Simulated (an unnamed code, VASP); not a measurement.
# Cu5SnO2 in VASP and in the unnamed code

Contents of INCAR:

```
SYSTEM = Cu5SnO2
PREC     = Accurate       ! precision mode
ENCUT    = 600            ! plane-wave cutoff, eV
EDIFF    = 1E-7           ! SCF threshold, eV
ISMEAR   = 0              ! smearing method
SIGMA    = 0.1            ! smearing width, eV
LREAL    = .False.        ! projectors in reciprocal space
LASPH    = .True.         ! aspherical terms in the spheres
NELM     = 120            ! most SCF steps
ALGO     = Normal         ! electronic algorithm
ISIF     = 3              ! what is computed and relaxed
LWAVE    = .False.        ! write WAVECAR
LCHARG   = .False.        ! write CHGCAR
GGA      = PE             ! functional
IBRION   = 2              ! ionic algorithm
NSW      = 100            ! ionic steps
EDIFFG   = -0.01          ! ionic threshold
GGA_COMPAT= .False.      
NELMIN   = 4
```

File KPOINTS:

```
Automatic mesh
0
Gamma
  8 8 6
  0 0 0
```

Contents of POSCAR:

```
Cu5SnO2
1.0
    4.3148854466      0.0000000000      0.0000000000
    0.0000000000      4.3148854466      0.0000000000
    0.0000000000      0.0000000000      6.3630483332
Cu Sn O
5 1 2
Direct
    0.5000000000      0.0000000000      0.3141851005
    0.5000000000      0.0000000000      0.6858148995
    0.0000000000      0.5000000000      0.3141851005
    0.0000000000      0.5000000000      0.6858148995
    0.5000000000      0.5000000000      0.5000000000
    0.0000000000      0.0000000000      0.0000000000
    0.5000000000      0.0000000000      0.0000000000
    0.0000000000      0.5000000000      0.0000000000
```

Input for the unnamed code:

```yaml
crystal:
  lattice:
    - [4.3148854466, 0.0, 0.0]
    - [0.0, 4.3148854466, 0.0]
    - [0.0, 0.0, 6.3630483332]
  atoms:
    - { symbol: Cu, position: [0.5, 0.0, 0.3141851005] }
    - { symbol: Cu, position: [0.5, 0.0, 0.6858148995] }
    - { symbol: Cu, position: [0.0, 0.5, 0.3141851005] }
    - { symbol: Cu, position: [0.0, 0.5, 0.6858148995] }
    - { symbol: Cu, position: [0.5, 0.5, 0.5] }
    - { symbol: Sn, position: [0.0, 0.0, 0.0] }
    - { symbol: O, position: [0.5, 0.0, 0.0] }
    - { symbol: O, position: [0.0, 0.5, 0.0] }
basis:
  ecutwfc: 420
kpoints:
  mp_grid: { grid: [8, 8, 6] }
hamiltonian:
  xc: pbe
scf:
  occupations: { method: gaussian, width: 0.1 }
output:
  forces: true
  stress: true
  eigenvalues: true
  write_density: true
  write_potential: true
  elf: true
  volumetric_format: npy
relax:
  adjacent_minimum: "off"
  f_tol: 0.01
  max_steps: 80
  cell: { stress_tol: 0.05 }
```

Alike in both runs: task relaxation of cell and atoms; functional PBE; k mesh 8 × 8 × 6; occupations gaussian, width 0.1 eV; no spin polarisation.

|  | VASP | unnamed code |
| --- | --- | --- |
| version | VASP 6.6.1 | unnamed code |
| potentials or method | VASP PAW PBE potentials, release 64 (Cu, Sn_d, O) | scalar-relativistic, plane waves, PAW |
| plane-wave cutoff (eV) | 600 | 420 |
| valence electrons in the cell | 81 | 121 |

|  | VASP | unnamed code | unnamed code less VASP |
| --- | --- | --- | --- |
| gap on the k mesh at the Fermi level, each at its own relaxed structure (eV) | none | none | - |
| relaxed volume (Å³/atom) | 14.88 | 14.82 | -0.053 |
| relaxed length of the cell vector where the two differ most in proportion (Å) | 6.378 | 6.367 | -0.0114 |

A gap of «none» marks a metal or a gap that the smearing closes. VASP's potentials hold 81 valence electrons a cell and the unnamed code's 121, so a difference there can come from the potentials and not from the codes.

Time and hardware:

- unnamed code: 111 s of wall time on 1 thread of an Intel Xeon Platinum 8488C (Sapphire Rapids), started by `dft run input.yaml --threads 1 --pin off --max-ram 2560MiB --backend cpu --events-out ev --progress --plain --runs-dir out`.

Each time is that of a single run on a shared host, so it is rough. The unnamed code's time covers its whole relaxation, of 4 steps. The unnamed code was a development build.
